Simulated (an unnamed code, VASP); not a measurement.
**Two plane-wave programs on GaAs**

File POSCAR:

```
GaAs
1.0
   -0.0794366462      2.8386410021      2.8386410021
    2.8386410021     -0.0794366462      2.8386410021
    2.8386410021      2.8386410021     -0.0794366462
Ga As
1 1
Direct
   -0.0017110501     -0.0017110501     -0.0017110501
    0.2517110501      0.2517110501      0.2517110501
```

INCAR.step1

```
PREC = Accurate
ENCUT = 520
EDIFF = 1E-5
ISMEAR = -1
SIGMA = 0.02
LREAL = F
LASPH = T
NELM = 60
ALGO = Normal
ISIF = 2
LWAVE = T
LCHARG = F
NBANDS = 16
GGA = PE
KPAR = 4
```

INCAR.step2

```
PREC = Accurate
ENCUT = 520
EDIFF = 1E-7
ISMEAR = -1
SIGMA = 0.02
LREAL = F
LASPH = T
NELM = 60
ALGO = Normal
ISIF = 2
LWAVE = F
LCHARG = F
GGA = PE
LHFCALC = T
HFSCREEN = 0.2079
PRECFOCK = Normal
NBANDS = 16
ISTART = 1
KPAR = 4
```

KPOINTS

```
regular mesh
0
Gamma
  6 6 6
```

Input for the unnamed code:

```yaml
crystal:
  lattice:
    - [-0.0794366462, 2.8386410021, 2.8386410021]
    - [2.8386410021, -0.0794366462, 2.8386410021]
    - [2.8386410021, 2.8386410021, -0.0794366462]
  atoms:
    - { symbol: Ga, position: [-0.0017110501, -0.0017110501, -0.0017110501] }
    - { symbol: As, position: [0.2517110501, 0.2517110501, 0.2517110501] }
kpoints:
  mp_grid: { grid: [6, 6, 6] }
  band_path:
    path:
      - [0.0, 0.0, 0.0]
      - [-0.5, -0.5, 0.0]
      - [-0.375, -0.375, 0.25]
      - [-0.375, 0.0, 0.375]
      - [0.0, 0.0, 0.5]
      - [-0.5, -0.25, 0.25]
      - [-0.018229, 0.0, 0.016927]
    npoints: 1
hamiltonian:
  xc: hse06
scf:
  occupations: { method: fermi_dirac, width: 0.02 }
  n_extra_bands: 4
output:
  forces: true
  stress: true
  eigenvalues: true
  write_density: true
  write_potential: true
  elf: true
  volumetric_format: npy
```

Change from the starting cell: epitaxial_111 strain +3.0%.

Alike in both runs: task single point; functional HSE06; k mesh 6 × 6 × 6; occupations fermi-dirac, width 0.02 eV; no spin polarisation.

```csv
,VASP,unnamed code
version,VASP 6.6.1,unnamed code
potentials or method,"VASP PAW PBE potentials, release 64 (Ga_d, As)","plane waves, PAW"
plane-wave cutoff (eV),520,420
valence electrons in the cell,18,28
```

The unnamed code gave:

* gap on the k mesh at the Fermi level (eV): 0.79
* pressure (GPa): -2.5
* traceless stress, the component that is largest in VASP (GPa): 1.52
* rms of the force components (eV/Å): 0.003

Task: Which values does VASP return?

Result: gap on the k mesh at the Fermi level (eV): 0.78; pressure (GPa): -2.6; traceless stress, the component that is largest in VASP (GPa): 1.52; rms of the force components (eV/Å): 0.001.

Atom by atom the forces differ by 0.003 eV/Å (rms over components). With one functional, cell and mesh, what is left measures potentials, basis and numerics. VASP's potentials hold 18 valence electrons a cell and the unnamed code's 28, so a difference there can come from the potentials and not from the codes. The unnamed code's warnings: stress exchange threshold loose, stress scf threshold loose.

Time and hardware:

|  | unnamed code | VASP |
| --- | --- | --- |
| wall time | 49 s | not given |
| run on | 2 threads | 4 cores (one MPI rank each) |
| processor | AMD EPYC 7R13 (Zen 3) | AMD EPYC 9755 |
| GPUs | 1 NVIDIA H100 GPU | none |
| launch command | not recorded | `mpirun -np 4 vasp_std > vasp.out` |

Each run was timed once on a shared host, so it is rough. A time includes anything else that the run computed. The unnamed code was a development build.
